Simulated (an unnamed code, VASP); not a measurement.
Be: VASP beside the unnamed code

The input INCAR:

```
SYSTEM = Be
ALGO = Fast
EDIFF = 1E-6
EDIFFG = -0.05
ENCUT = 600
GGA = PE
IBRION = 2
ISIF = 3
ISMEAR = 0
LASPH = .True.
LCHARG = .False.
LREAL = .False.
LWAVE = .False.
NELM = 80
NSW = 80
PREC = Accurate
SIGMA = 0.1
```

Contents of KPOINTS:

```
k-points
0
Gamma
  9 9 6
  0 0 0
```

POSCAR

```
Be
1.0
    2.4921102413      0.0000000000      0.0000000000
   -1.2460551206      2.1582307780      0.0000000000
    0.0000000000      0.0000000000      3.9938522362
Be
2
Direct
    0.3333333333      0.6666666667      0.2500000000
    0.6666666667      0.3333333333      0.7500000000
```

Input for the unnamed code:

```yaml
crystal:
  lattice:
    - [2.4921102413, 0.0, 0.0]
    - [-1.2460551206, 2.158230778, 0.0]
    - [0.0, 0.0, 3.9938522362]
  atoms:
    - { symbol: Be, position: [0.3333333333, 0.6666666667, 0.25] }
    - { symbol: Be, position: [0.6666666667, 0.3333333333, 0.75] }
basis:
  ecutwfc: 420
kpoints:
  mp_grid: { grid: [9, 9, 6] }
hamiltonian:
  xc: pbe
scf:
  occupations: { method: gaussian, width: 0.1 }
output:
  forces: true
  stress: true
  eigenvalues: true
relax:
  adjacent_minimum: "off"
  f_tol: 0.05
  max_steps: 60
  cell: { stress_tol: 0.5 }
```

Alike in both runs: task relaxation of cell and atoms; functional PBE; k mesh 9 × 9 × 6; occupations gaussian, width 0.1 eV; no spin polarisation.

|  | VASP | unnamed code |
| --- | --- | --- |
| version | VASP 6.6.1 | unnamed code |
| potentials or method | VASP PAW PBE potentials, release 64 (Be) | scalar-relativistic, plane waves, PAW |
| plane-wave cutoff (eV) | 600 | 420 |
| valence electrons in the cell | 4 | 4 |

|  | VASP | unnamed code | unnamed code less VASP |
| --- | --- | --- | --- |
| gap on the k mesh at the Fermi level, each at its own relaxed structure (eV) | none | none | - |
| relaxed volume (Å³/atom) | 7.92 | 7.91 | -0.004 |
| relaxed length of the cell vector where the two differ most in proportion (Å) | 3.540 | 3.543 | +0.0028 |

A gap of «none» marks a metal or a gap that the smearing closes.

Noted on VASP's run: the volume moved by over 15 %.

Time and hardware:

|  | VASP | unnamed code |
| --- | --- | --- |
| wall time | not given | 6.6 s |
| run on | 1 core | 1 thread |
| processor | Intel Xeon 6975P-C (Granite Rapids) | not recorded |
| launch command | `mpirun -np 1 vasp_std > vasp.out` | `dft run input.yaml --threads 1 --pin off --max-ram 1331MiB --backend cpu --events-out ev --progress --plain --runs-dir out` |

Each run was timed once on a shared host, so it is rough. The unnamed code's time covers its whole relaxation, of 7 steps. The unnamed code was a development build. These times show the scale of the cost.
